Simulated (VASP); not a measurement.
# HfAs2S2 (an interface model) in VASP: single point with PBE+D3(BJ)

Aim: the single point of HfAs2S2 (an interface model) with PBE+D3(BJ).

Everything below comes from runs of VASP 6.6.1. Logs are shortened: lines on timing, memory, paths and dates and some standing lists are left out, and cuts for length are marked.

### 1 The cell of the first run

The cell holds layers of an interface, 5 atoms: a = 3.571 Å, b = 3.571 Å, c = 22.480 Å, α = 90.00°, β = 90.00°, γ = 120.00°.

### 2 Single point, PBE+D3(BJ)

The input, INCAR:

```
PREC = Accurate ; ENCUT = 400
EDIFF = 1E-6 ; ISMEAR = 0
SIGMA = 0.04 ; LREAL = F
LASPH = T ; NELM = 120
ALGO = Normal ; ISIF = 2
LWAVE = F ; LCHARG = F
LDIPOL = T ; IDIPOL = 3
DIPOL = 0.5 0.5 0.493 ; GGA = PE
IVDW = 12 ; NBANDS = 24
GGA_COMPAT = F ; NELMDL = -8
```

The input, KPOINTS:

```
regular mesh
0
Gamma
  12 12 1
```

The input, POSCAR:

```
HfAs2S2
1.0
    3.5705761999      0.0000000000      0.0000000000
   -1.7852880999      3.0922096952      0.0000000000
    0.0000000000      0.0000000000     22.4800000000
S Hf As
2 1 2
Direct
    0.3333333333      0.6666666667      0.3372681995
    0.6666666667      0.3333333333      0.4687719690
    0.0000000000      0.0000000000      0.4028941480
    0.3333333333      0.6666666667      0.5963188447
    0.0000000000      0.0000000000      0.6582699704
```

Potentials or basis: VASP PAW PBE potentials, release 64 (S, Hf_pv, As).

Started as:

```sh
$ cat potpaw_PBE.64/S/POTCAR potpaw_PBE.64/Hf_pv/POTCAR potpaw_PBE.64/As/POTCAR > POTCAR
$ mpirun -np 1 vasp_std > vasp.out
```

OUTCAR:

```text
PREC = Accurate
   ENCUT = 400
   EDIFF = 1E-6
   ISMEAR = 0
   LREAL = F
   LASPH = T
   NELM = 120
   ISIF = 2
   GGA = PE
   IVDW = 12
   NELMDL = -8
 IVDW          = 12

 ion  position               nearest neighbor table
   1  0.333  0.667  0.337-   3 2.53   3 2.53   3 2.53
   2  0.667  0.333  0.469-   3 2.54   3 2.54   3 2.54
   3  0.000  0.000  0.403-   1 2.53   1 2.53   1 2.53   2 2.54   2 2.54   2 2.54
   4  0.333  0.667  0.596-   5 2.49   5 2.49   5 2.49
   5  0.000  0.000  0.658-   4 2.49   4 2.49   4 2.49

  LATTYP: Found a hexagonal cell.
 ALAT       =     3.5705761999
 C/A-ratio  =     6.2959026055

  Lattice vectors:

 A1 = (   3.5705761999,   0.0000000000,   0.0000000000)
 A2 = (  -1.7852880999,   3.0922096952,   0.0000000000)
 A3 = (   0.0000000000,   0.0000000000,  22.4800000000)

Analysis of symmetry for initial positions (statically):
=====================================================================
 Subroutine PRICEL returns:
 Original cell was already a primitive cell.

 Routine SETGRP: Setting up the symmetry group for a
 hexagonal supercell.

 Subroutine GETGRP returns: Found  6 space group operations
 (whereof  6 operations were pure point group operations)
 out of a pool of 24 trial point group operations.

The static configuration has the point symmetry C_3v.

Analysis of symmetry for dynamics (positions and initial velocities):
=====================================================================
 Subroutine PRICEL returns:
 Original cell was already a primitive cell.

 Routine SETGRP: Setting up the symmetry group for a
 hexagonal supercell.

 Subroutine GETGRP returns: Found  6 space group operations
 (whereof  6 operations were pure point group operations)
 out of a pool of 24 trial point group operations.

The dynamic configuration has the point symmetry C_3v.

 Subroutine INISYM returns: Found  6 space group operations
 (whereof  6 operations are pure point group operations),
 and found     1 'primitive' translations

----------------------------------------------------------------------------------------

                                     Primitive cell

  volume of cell :     248.2010

  direct lattice vectors                    reciprocal lattice vectors
     3.570576200  0.000000000  0.000000000     0.280066842  0.161696667  0.000000000
    -1.785288100  3.092209695  0.000000000     0.000000000  0.323393333  0.000000000
     0.000000000  0.000000000 22.480000000     0.000000000  0.000000000  0.044483986

  length of vectors
     3.570576200  3.570576200 22.480000000     0.323393333  0.323393333  0.044483986

  position of ions in fractional coordinates (direct lattice)
     0.333333333  0.666666667  0.337268200
     0.666666667  0.333333333  0.468771969
     0.000000000  0.000000000  0.402894148
     0.333333333  0.666666667  0.596318845
     0.000000000  0.000000000  0.658269970

  ion indices of the primitive-cell ions
   primitive index   ion index
                 1           1
                 2           2
                 3           3
                 4           4
                 5           5

----------------------------------------------------------------------------------------

 KPOINTS: regular mesh

Automatic generation of k-mesh.
 Grid dimensions read from file:
 generate k-points for:   12   12    1

 Generating k-lattice:

  Cartesian coordinates                     Fractional coordinates (reciprocal lattice)
     0.023338903  0.013474722  0.000000000     0.083333333  0.000000000  0.000000000
     0.000000000  0.026949444  0.000000000     0.000000000  0.083333333  0.000000000
     0.000000000  0.000000000  0.044483986     0.000000000  0.000000000  1.000000000

  Length of vectors
     0.026949444  0.026949444  0.044483986

  Shift w.r.t. Gamma in fractional coordinates (k-lattice)
     0.000000000  0.000000000  0.000000000

 Subroutine IBZKPT returns following result:
 ===========================================

 Found     19 irreducible k-points:

 Following reciprocal coordinates:
            Coordinates               Weight
  0.000000  0.000000  0.000000      1.000000
  0.083333  0.000000  0.000000      6.000000
  0.166667 -0.000000  0.000000      6.000000
  0.250000 -0.000000  0.000000      6.000000
  0.333333 -0.000000  0.000000      6.000000
  0.416667  0.000000  0.000000      6.000000
[... 11 lines left out ...]
  0.333333  0.250000  0.000000     12.000000
  0.333333  0.333333  0.000000      2.000000
   k-points           NKPTS =     19   k-points in BZ     NKDIM =     19   number of bands    NBANDS=     24
   number of dos      NEDOS =    301   number of ions     NIONS =      5
   total plane-waves  NPLWV =  86400
   dimension x,y,z NGX =    24 NGY =   24 NGZ =  150
   dimension x,y,z NGXF=    48 NGYF=   48 NGZF=  300
   ions per type =               2   1   2
   NGX,Y,Z   is equivalent  to a cutoff of  11.17, 11.17, 11.09 a.u.
   NGXF,Y,Z  is equivalent  to a cutoff of  22.35, 22.35, 22.19 a.u.
 SYSTEM =  unknown system
   PREC   = accura    normal or accurate (medium, high low for compatibility)
   ISTART =      0    job   : 0-new  1-cont  2-samecut
   ICHARG =      2    charge: 1-file 2-atom 10-const
   ISPIN  =      1    spin polarized calculation?
   LNONCOLLINEAR =      F non collinear calculations
   LSORBIT =      F    spin-orbit coupling
   LASPH  =      T    aspherical Exc in radial PAW
   ENCUT  =  400.0 eV  29.40 Ry    5.42 a.u.   5.82  5.82 36.66*2*pi/ulx,y,z
   NELM   =    120;   NELMIN=  2; NELMDL= -8     # of ELM steps
   EDIFF  = 0.1E-05   stopping-criterion for ELM
   LREAL  =      F    real-space projection
   EDIFFG = 0.1E-04   stopping-criterion for IOM
   NSW    =      0    number of steps for IOM
   IBRION =     -1    ionic relax: 0-MD 1-quasi-New 2-CG
   NFREE  =      0    steps in history (QN), initial steepest desc. (CG)
   ISIF   =      2    stress and relaxation
   ISYM   =      2    0-nonsym 1-usesym 2-fastsym
   POTIM  = 0.5000    time-step for ionic-motion
   TEBEG  =    0.0;   TEEND  =   0.0 temperature during run
   PSTRESS=    0.0 pullay stress
   NELECT =      32.0000    total number of electrons
   NUPDOWN=      -1.0000    fix difference up-down
   EMIN   =  10.00;   EMAX   =-10.00  energy-range for DOS
   EFERMI =   0.00;   METHOD = LEGACY
   ISMEAR =     0;   SIGMA  =   0.04  broadening in eV -4-tet -1-fermi 0-gaus
   EFERMI_NEDOS =   21; number of points for ismear=-14 and -15
   IALGO  =     38    algorithm
   IMIX   =      4    mixing-type and parameters
     AMIX     =   0.40;   BMIX     =  1.00
     AMIX_MAG =   1.60;   BMIX_MAG =  1.00
  volume/ion in A,a.u.               =      49.64       334.99
  Fermi-wavevector in a.u.,A,eV,Ry     =   0.827035  1.562869  9.306196  0.683986
  Thomas-Fermi vector in A             =   1.939169
   LORBIT       =      0    0 simple, 1 ext, 2 COOP (PROOUT), +10 PAW based schemes
   GGA     = PE    functional components
   LHFCALC =     F    Hartree Fock is set to
   AEXX    =    0.0000 exact exchange contribution
   IVDW    =    12    specifies the selected vdW correction
   LEPSILON=     F    determine dielectric tensor
   LRPA    =     F    only Hartree local field effects (RPA)
 non-spin polarized calculation
 Gauss-broadening in eV      SIGMA  =   0.04
  energy-cutoff  :      400.00
  volume of cell :      248.20
 maximum number of plane-waves:      4548
 NGX is ok and might be reduce to    24
   NGX = 11   NGY = 11   NGZ = 73

 dipolmoment           0.000000      0.000000      0.000005 electrons x Angstroem

 number of electron      31.9999999 magnetization

 dipolmoment           0.000000      0.000000     -0.006188 electrons x Angstroem

 Free energy of the ion-electron system (eV)
  ---------------------------------------------------
  ext. energy  EPLUGINS =         0.00000000
  ---------------------------------------------------
  free energy    TOTEN  =       -32.17054327 eV

  energy without entropy =      -32.17054118  energy(sigma->0) =      -32.17054222

 E-fermi :  -1.0221     XC(G=0):  -4.8512

 val. band max:       -1.1177779275   @ k =   0.0000   0.0000   0.0000
 cond. band min:      -0.9233541364   @ k =   0.5000  -0.0000   0.0000
 fundamental gap:      0.1944237911
 Fermi energy:        -1.0221209459

 k-point     1 :       0.0000    0.0000    0.0000
  band No.  band energies     occupation
      1     -32.5698      2.00000
      2     -32.4523      2.00000
      3     -32.4523      2.00000
      4     -15.0382      2.00000
      5     -14.7728      2.00000
      6     -13.6151      2.00000
[... 16 lines left out ...]
     23       3.6109      0.00000
     24       3.6631      0.00000

 k-point     2 :       0.0833    0.0000    0.0000
  band No.  band energies     occupation
      1     -32.5668      2.00000
      2     -32.4678      2.00000
      3     -32.4557      2.00000
      4     -14.9521      2.00000
      5     -14.6801      2.00000
      6     -13.6148      2.00000
[... 16 lines left out ...]
     23       3.2796      0.00000
     24       3.6365      0.00000

 k-point     3 :       0.1667   -0.0000    0.0000
  band No.  band energies     occupation
      1     -32.5585      2.00000
      2     -32.5100      2.00000
      3     -32.4652      2.00000
      4     -14.7088      2.00000
      5     -14.4065      2.00000
      6     -13.6120      2.00000
[... 16 lines left out ...]
     23       3.3963      0.00000
     24       3.6536      0.00000
[... 379 lines left out ...]
 k-point    18 :       0.3333    0.2500    0.0000
  band No.  band energies     occupation
      1     -32.6374      2.00000
      2     -32.5718      2.00000
      3     -32.5198      2.00000
      4     -13.5895      2.00000
      5     -13.3942      2.00000
      6     -11.7972      2.00000
[... 16 lines left out ...]
     23       3.9896      0.00000
     24       4.8373      0.00000

 k-point    19 :       0.3333    0.3333    0.0000
  band No.  band energies     occupation
      1     -32.6093      2.00000
      2     -32.6092      2.00000
      3     -32.5184      2.00000
      4     -13.5275      2.00000
      5     -13.3967      2.00000
      6     -11.1705      2.00000
[... 16 lines left out ...]
     23       4.0592      0.00000
     24       4.6375      0.00000

------------------------ aborting loop because EDIFF is reached ----------------------------------------

 vacuum level on the upper side and lower side of the slab       (xc-potential included)        -0.222        -0.104

 Edisp (eV)   -1.44103

 E8    (eV) :    -0.6376

  FORCE on cell =-STRESS in cart. coord.  units (eV):
  Direction    XX          YY          ZZ          XY          YZ          ZX
  --------------------------------------------------------------------------------------
  -------------------------------------------------------------------------------------
  Total       0.63257     0.63257    -0.07959     0.00000    -0.00000     0.00000
  in kB       4.08337     4.08337    -0.51377     0.00000    -0.00000     0.00000
  external pressure =        2.55 kB  Pullay stress =        0.00 kB

 VOLUME and BASIS-vectors are now :
 -----------------------------------------------------------------------------
  energy-cutoff  :      400.00
  volume of cell :      248.20
      direct lattice vectors                 reciprocal lattice vectors
     3.570576200  0.000000000  0.000000000     0.280066842  0.161696667  0.000000000
    -1.785288100  3.092209695  0.000000000     0.000000000  0.323393333  0.000000000
     0.000000000  0.000000000 22.480000000     0.000000000  0.000000000  0.044483986

 POSITION                                       TOTAL-FORCE (eV/Angst)
 -----------------------------------------------------------------------------------
     -0.00000      2.06147      7.58179         0.000000     -0.000000      0.064598
      1.78529      1.03074     10.53799         0.000000     -0.000000     -0.061498
      0.00000      0.00000      9.05706         0.000000     -0.000000     -0.007768
     -0.00000      2.06147     13.40525        -0.000000      0.000000     -0.090433
      0.00000      0.00000     14.79791         0.000000      0.000000      0.095101
 -----------------------------------------------------------------------------------
    total drift:                               -0.000000     -0.000000     -0.000052

  FREE ENERGIE OF THE ION-ELECTRON SYSTEM (eV)
  ---------------------------------------------------
  free  energy   TOTEN  =       -33.6115703253 eV

  energy  without entropy=      -33.6115682377  energy(sigma->0) =      -33.61156928

 vacuum level on the upper side and lower side of the slab         4.061         4.183
```

It took 3 min on 1 thread of Intel Xeon (Emerald Rapids), shared host; peak memory 0.32 GiB.

Results:

| Quantity | Value |
| --- | --- |
| Free energy | -33.6116 eV |
| Largest force | 0.095 eV/Å |
| Band gap on the k mesh | 0.19 eV (least direct gap 1.05 eV) |
| Dispersion energy per atom | -0.288 eV |

Forces on the atoms (eV/Å):
```
S    0.000  0.000  0.065
S    0.000  0.000 -0.061
Hf   0.000  0.000 -0.008
As   0.000  0.000 -0.090
As   0.000  0.000  0.095
```

Levels at points of the mesh, in eV from the valence-band top:
```
           k point  band 14  band 15  band 16  band 17  band 18  band 19
(0.00, 0.00, 0.00)    -0.16     0.00     0.00     1.23     1.23     1.79
(0.50, 0.00, 0.00)    -2.02    -1.83    -1.42     0.19     2.04     2.97
```

Caveat: spin-orbit coupling is left out, which moves the levels of the heavy elements.
